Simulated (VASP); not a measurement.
# PtBr in VASP: single point with PBE

Aim: the single point of PtBr with PBE.

All numbers are computed with VASP 6.6.1; they aren't measurements. Logs are shortened: lines on timing, memory, paths and dates and some standing lists are left out, and cuts for length are marked.

## (1) The cell of the first run

The typed cell holds 2 atoms: a = 3.367 Å, b = 3.367 Å, c = 3.366 Å, α = 90.00°, β = 90.00°, γ = 90.00°.

## (2) Single point, PBE

File INCAR:

```
  ALGO = Normal
  EDIFF = 1E-6
  ENCUT = 500
  GGA = PE
  GGA_COMPAT = F
  ISIF = 2
  ISMEAR = 0
  LASPH = T
  LCHARG = F
  LREAL = F
  LWAVE = F
  NBANDS = 16
  NELM = 120
  PREC = Accurate
  SIGMA = 0.1
```

File KPOINTS:

```
k-points
0
Gamma
  16 16 16
```

File POSCAR:

```
PtBr
1.0
    3.3673797425      0.0000000000      0.0000000000
    0.0000000000      3.3673797425      0.0000000000
    0.0000000000      0.0000000000      3.3664208599
Pt Br
1 1
Direct
    0.5000000000      0.5000000000      0.5000000000
    0.0000000000      0.0000000000      0.0000000000
```

Potentials or basis: VASP PAW PBE potentials, release 64 (Pt, Br).

Launch:

```sh
$ cat potpaw_PBE.64/Pt/POTCAR potpaw_PBE.64/Br/POTCAR > POTCAR
$ mpirun -np 1 vasp_std > vasp.out
```

OUTCAR:

```text
EDIFF = 1E-6
   ENCUT = 500
   GGA = PE
   ISIF = 2
   ISMEAR = 0
   LASPH = T
   LREAL = F
   NELM = 120
   PREC = Accurate

 ion  position               nearest neighbor table
   1  0.500  0.500  0.500-   2 2.92   2 2.92   2 2.92   2 2.92   2 2.92   2 2.92   2 2.92   2 2.92

   2  0.000  0.000  0.000-   1 2.92   1 2.92   1 2.92   1 2.92   1 2.92   1 2.92   1 2.92   1 2.92

  LATTYP: Found a simple tetragonal cell.
 ALAT       =     3.3673797425
 C/A-ratio  =     0.9997152437

  Lattice vectors:

 A1 = (   3.3673797425,   0.0000000000,   0.0000000000)
 A2 = (   0.0000000000,   3.3673797425,   0.0000000000)
 A3 = (   0.0000000000,   0.0000000000,   3.3664208599)

Analysis of symmetry for initial positions (statically):
=====================================================================
 Subroutine PRICEL returns:
 Original cell was already a primitive cell.

 Routine SETGRP: Setting up the symmetry group for a
 simple tetragonal supercell.

 Subroutine GETGRP returns: Found 16 space group operations
 (whereof 16 operations were pure point group operations)
 out of a pool of 16 trial point group operations.

The static configuration has the point symmetry D_4h.

Analysis of symmetry for dynamics (positions and initial velocities):
=====================================================================
 Subroutine PRICEL returns:
 Original cell was already a primitive cell.

 Routine SETGRP: Setting up the symmetry group for a
 simple tetragonal supercell.

 Subroutine GETGRP returns: Found 16 space group operations
 (whereof 16 operations were pure point group operations)
 out of a pool of 16 trial point group operations.

The dynamic configuration has the point symmetry D_4h.

 Subroutine INISYM returns: Found 16 space group operations
 (whereof 16 operations are pure point group operations),
 and found     1 'primitive' translations

----------------------------------------------------------------------------------------

                                     Primitive cell

  volume of cell :      38.1727

  direct lattice vectors                    reciprocal lattice vectors
     3.367379742  0.000000000  0.000000000     0.296966804  0.000000000  0.000000000
     0.000000000  3.367379742  0.000000000     0.000000000  0.296966804  0.000000000
     0.000000000  0.000000000  3.366420860     0.000000000  0.000000000  0.297051391

  length of vectors
     3.367379742  3.367379742  3.366420860     0.296966804  0.296966804  0.297051391

  position of ions in fractional coordinates (direct lattice)
     0.500000000  0.500000000  0.500000000
     0.000000000  0.000000000  0.000000000

  ion indices of the primitive-cell ions
   primitive index   ion index
                 1           1
                 2           2

----------------------------------------------------------------------------------------

 KPOINTS: k-points

Automatic generation of k-mesh.
 Grid dimensions read from file:
 generate k-points for:   16   16   16

 Generating k-lattice:

  Cartesian coordinates                     Fractional coordinates (reciprocal lattice)
     0.018560425  0.000000000  0.000000000     0.062500000  0.000000000  0.000000000
     0.000000000  0.018560425  0.000000000     0.000000000  0.062500000  0.000000000
     0.000000000  0.000000000  0.018565712     0.000000000  0.000000000  0.062500000

  Length of vectors
     0.018560425  0.018560425  0.018565712

  Shift w.r.t. Gamma in fractional coordinates (k-lattice)
     0.000000000  0.000000000  0.000000000

 Subroutine IBZKPT returns following result:
 ===========================================

 Found    405 irreducible k-points:

 Following reciprocal coordinates:
            Coordinates               Weight
  0.000000  0.000000  0.000000      1.000000
  0.062500  0.000000  0.000000      4.000000
  0.125000  0.000000  0.000000      4.000000
  0.187500  0.000000  0.000000      4.000000
  0.250000  0.000000  0.000000      4.000000
  0.312500  0.000000  0.000000      4.000000
[... 16 lines left out ...]
  0.437500  0.125000  0.000000      8.000000
  0.500000  0.125000  0.000000      4.000000
 [... further k-points ...]
   k-points           NKPTS =    405   k-points in BZ     NKDIM =    405   number of bands    NBANDS=     16
   number of dos      NEDOS =    301   number of ions     NIONS =      2
   total plane-waves  NPLWV =  21952
   dimension x,y,z NGX =    28 NGY =   28 NGZ =   28
   dimension x,y,z NGXF=    56 NGYF=   56 NGZF=   56
   ions per type =               1   1
   NGX,Y,Z   is equivalent  to a cutoff of  13.82, 13.82, 13.83 a.u.
   NGXF,Y,Z  is equivalent  to a cutoff of  27.65, 27.65, 27.65 a.u.
 SYSTEM =  unknown system
   PREC   = accura    normal or accurate (medium, high low for compatibility)
   ISTART =      0    job   : 0-new  1-cont  2-samecut
   ICHARG =      2    charge: 1-file 2-atom 10-const
   ISPIN  =      1    spin polarized calculation?
   LNONCOLLINEAR =      F non collinear calculations
   LSORBIT =      F    spin-orbit coupling
   LASPH  =      T    aspherical Exc in radial PAW
   ENCUT  =  500.0 eV  36.75 Ry    6.06 a.u.   6.14  6.14  6.14*2*pi/ulx,y,z
   NELM   =    120;   NELMIN=  2; NELMDL= -5     # of ELM steps
   EDIFF  = 0.1E-05   stopping-criterion for ELM
   LREAL  =      F    real-space projection
   EDIFFG = 0.1E-04   stopping-criterion for IOM
   NSW    =      0    number of steps for IOM
   IBRION =     -1    ionic relax: 0-MD 1-quasi-New 2-CG
   NFREE  =      0    steps in history (QN), initial steepest desc. (CG)
   ISIF   =      2    stress and relaxation
   ISYM   =      2    0-nonsym 1-usesym 2-fastsym
   POTIM  = 0.5000    time-step for ionic-motion
   TEBEG  =    0.0;   TEEND  =   0.0 temperature during run
   PSTRESS=    0.0 pullay stress
   NELECT =      17.0000    total number of electrons
   NUPDOWN=      -1.0000    fix difference up-down
   EMIN   =  10.00;   EMAX   =-10.00  energy-range for DOS
   EFERMI =   0.00;   METHOD = LEGACY
   ISMEAR =     0;   SIGMA  =   0.10  broadening in eV -4-tet -1-fermi 0-gaus
   EFERMI_NEDOS =   21; number of points for ismear=-14 and -15
   IALGO  =     38    algorithm
   IMIX   =      4    mixing-type and parameters
     AMIX     =   0.40;   BMIX     =  1.00
     AMIX_MAG =   1.60;   BMIX_MAG =  1.00
  volume/ion in A,a.u.               =      19.09       128.80
  Fermi-wavevector in a.u.,A,eV,Ry     =   1.250183  2.362503 21.265330  1.562958
  Thomas-Fermi vector in A             =   2.384189
   LORBIT       =      0    0 simple, 1 ext, 2 COOP (PROOUT), +10 PAW based schemes
   GGA     = PE    functional components
   LHFCALC =     F    Hartree Fock is set to
   AEXX    =    0.0000 exact exchange contribution
   IVDW    =     0    specifies the selected vdW correction
   LEPSILON=     F    determine dielectric tensor
   LRPA    =     F    only Hartree local field effects (RPA)
 non-spin polarized calculation
 Gauss-broadening in eV      SIGMA  =   0.10
  energy-cutoff  :      500.00
  volume of cell :       38.17
 maximum number of plane-waves:       992
 NGX is ok and might be reduce to    28

 number of electron      17.0000003 magnetization

 Free energy of the ion-electron system (eV)
  ---------------------------------------------------
  ext. energy  EPLUGINS =         0.00000000
  ---------------------------------------------------
  free energy    TOTEN  =        -6.01594614 eV

  energy without entropy =       -6.00473695  energy(sigma->0) =       -6.01034154

 E-fermi :   7.1304     XC(G=0): -11.4698

 val. band max:        7.1248504394   @ k =   0.3125   0.1875   0.3125
 cond. band min:       7.1421416245   @ k =   0.1875   0.0000   0.4375
 fundamental gap:      0.0172911851
 Fermi energy:         7.1304328937

 k-point     1 :       0.0000    0.0000    0.0000
  band No.  band energies     occupation
      1     -10.0587      2.00000
      2       3.7522      2.00000
      3       3.7526      2.00000
      4       4.0727      2.00000
      5       4.0727      2.00000
      6       4.0764      2.00000
[... 8 lines left out ...]
     15      20.5970      0.00000
     16      23.2338      0.00000

 k-point     2 :       0.0625    0.0000    0.0000
  band No.  band energies     occupation
      1     -10.0334      2.00000
      2       3.2914      2.00000
      3       3.7659      2.00000
      4       3.9989      2.00000
      5       4.0026      2.00000
      6       4.1470      2.00000
[... 8 lines left out ...]
     15      20.3034      0.00000
     16      23.1671      0.00000

 k-point     3 :       0.1250    0.0000    0.0000
  band No.  band energies     occupation
      1      -9.9599      2.00000
      2       2.4509      2.00000
      3       3.8053      2.00000
      4       3.8216      2.00000
      5       3.8251      2.00000
      6       4.3422      2.00000
[... 8 lines left out ...]
     15      19.6468      0.00000
     16      22.9791      0.00000

 k-point     4 :       0.1875    0.0000    0.0000
  band No.  band energies     occupation
      1      -9.8456      2.00000
      2       1.5796      2.00000
      3       3.6093      2.00000
      4       3.6128      2.00000
      5       3.8654      2.00000
      6       4.6495      2.00000
[... 8 lines left out ...]
     15      19.1537      0.00000
     16      22.7163      0.00000

 k-point     5 :       0.2500    0.0000    0.0000
  band No.  band energies     occupation
      1      -9.7032      2.00000
      2       0.7747      2.00000
      3       3.4046      2.00000
      4       3.4081      2.00000
      5       3.9384      2.00000
      6       5.0453      2.00000
[... 8 lines left out ...]
     15      19.4235      0.00000
     16      22.4283      0.00000

 k-point     6 :       0.3125    0.0000    0.0000
  band No.  band energies     occupation
      1      -9.5515      2.00000
      2       0.0874      2.00000
      3       3.2300      2.00000
      4       3.2334      2.00000
      5       4.0138      2.00000
      6       5.4861      2.00000
[... 8 lines left out ...]
     15      20.4207      0.00000
     16      22.1599      0.00000

 k-point     7 :       0.3750    0.0000    0.0000
  band No.  band energies     occupation
      1      -9.4142      2.00000
      2      -0.4415      2.00000
      3       3.0980      2.00000
      4       3.1014      2.00000
      5       4.0798      2.00000
      6       5.7896      2.00000
[... 8 lines left out ...]
     15      21.8279      0.00000
     16      21.9451      0.00000

 k-point     8 :       0.4375    0.0000    0.0000
  band No.  band energies     occupation
      1      -9.3174      2.00000
      2      -0.7766      2.00000
      3       3.0161      2.00000
      4       3.0196      2.00000
      5       4.1250      2.00000
      6       5.8037      2.00000
[... 8 lines left out ...]
     15      21.8073      0.00000
     16      23.3031      0.00000

 k-point     9 :       0.5000    0.0000    0.0000
  band No.  band energies     occupation
      1      -9.2823      2.00000
      2      -0.8916      2.00000
      3       2.9884      2.00000
      4       2.9918      2.00000
      5       4.1410      2.00000
      6       5.8086      2.00000
[... 8 lines left out ...]
     15      21.7599      0.00000
     16      23.2859      0.00000
[... 172 lines left out ...]
 k-point    19 :       0.1875    0.1250    0.0000
  band No.  band energies     occupation
      1      -9.7570      2.00000
      2       1.5702      2.00000
      3       2.7549      2.00000
      4       3.5873      2.00000
      5       4.1392      2.00000
      6       5.0746      2.00000
[... 8 lines left out ...]
     15      20.0363      0.00000
     16      21.7368      0.00000

 k-point    20 :       0.2500    0.1250    0.0000
  band No.  band energies     occupation
      1      -9.6220      2.00000
      2       0.8618      2.00000
      3       2.7584      2.00000
      4       3.4514      2.00000
      5       4.1824      2.00000
      6       5.2589      2.00000
[... 8 lines left out ...]
     15      19.9657      0.00000
     16      21.6671      0.00000

 k-point    21 :       0.3125    0.1250    0.0000
  band No.  band energies     occupation
      1      -9.4786      2.00000
      2       0.2301      2.00000
      3       2.7562      2.00000
      4       3.3235      2.00000
      5       4.1974      2.00000
      6       5.5673      2.00000
[... 8 lines left out ...]
     15      20.6080      0.00000
     16      21.6183      0.00000

 k-point    22 :       0.3750    0.1250    0.0000
  band No.  band energies     occupation
      1      -9.3494      2.00000
      2      -0.2641      2.00000
      3       2.7408      2.00000
      4       3.2207      2.00000
      5       4.2096      2.00000
      6       5.6308      2.00000
[... 8 lines left out ...]
     15      21.5627      0.00000
     16      21.8400      0.00000

 k-point    23 :       0.4375    0.1250    0.0000
  band No.  band energies     occupation
      1      -9.2587      2.00000
      2      -0.5792      2.00000
      3       2.7239      2.00000
      4       3.1547      2.00000
      5       4.2220      2.00000
      6       5.6603      2.00000
[... 8 lines left out ...]
     15      21.5152      0.00000
     16      23.1616      0.00000

 k-point    24 :       0.5000    0.1250    0.0000
  band No.  band energies     occupation
      1      -9.2259      2.00000
      2      -0.6876      2.00000
      3       2.7167      2.00000
      4       3.1320      2.00000
      5       4.2274      2.00000
      6       5.6712      2.00000
[... 8 lines left out ...]
     15      21.4966      0.00000
     16      23.3158      0.00000

 [... further k-points ...]

------------------------ aborting loop because EDIFF is reached ----------------------------------------

  FORCE on cell =-STRESS in cart. coord.  units (eV):
  Direction    XX          YY          ZZ          XY          YZ          ZX
  --------------------------------------------------------------------------------------
  -------------------------------------------------------------------------------------
  Total       -0.0202912     -0.0202912     -0.0192075      0.0000000      0.0000000     -0.0000000
  in kB       -0.8516577     -0.8516577     -0.8061723      0.0000000      0.0000000     -0.0000000
  external PRESSURE =      -0.8364959 kB  Pullay stress =       0.0000000 kB

 VOLUME and BASIS-vectors are now :
 -----------------------------------------------------------------------------
  energy-cutoff  :      500.00
  volume of cell :       38.17
      direct lattice vectors                 reciprocal lattice vectors
     3.367379742  0.000000000  0.000000000     0.296966804  0.000000000  0.000000000
     0.000000000  3.367379742  0.000000000     0.000000000  0.296966804  0.000000000
     0.000000000  0.000000000  3.366420860     0.000000000  0.000000000  0.297051391

 POSITION                                       TOTAL-FORCE (eV/Angst)
 -----------------------------------------------------------------------------------
      1.68369      1.68369      1.68321         0.000000      0.000000      0.000000
      0.00000      0.00000      0.00000         0.000000      0.000000      0.000000
 -----------------------------------------------------------------------------------
    total drift:                                0.000000      0.000000      0.000000

  FREE ENERGIE OF THE ION-ELECTRON SYSTEM (eV)
  ---------------------------------------------------
  free  energy   TOTEN  =        -6.0159461383 eV

  energy  without entropy=       -6.0047369485  energy(sigma->0) =       -6.01034154
```

Run time: 2.3 min. Hardware: 1 thread of Intel Xeon (Emerald Rapids), shared host; peak memory 0.36 GiB.

What came out:

```yaml
Free_energy: -6.0159 eV
Pressure: -0.1 GPa
Band_gap_on_the_k_mesh: zero (an odd number of electrons rules out a gap without spin polarisation)
```

Caveat: spin-orbit coupling is left out, which moves the levels of the heavy elements; an odd number of electrons without spin polarisation forces a metal; a magnetic or distorted state may lie lower.
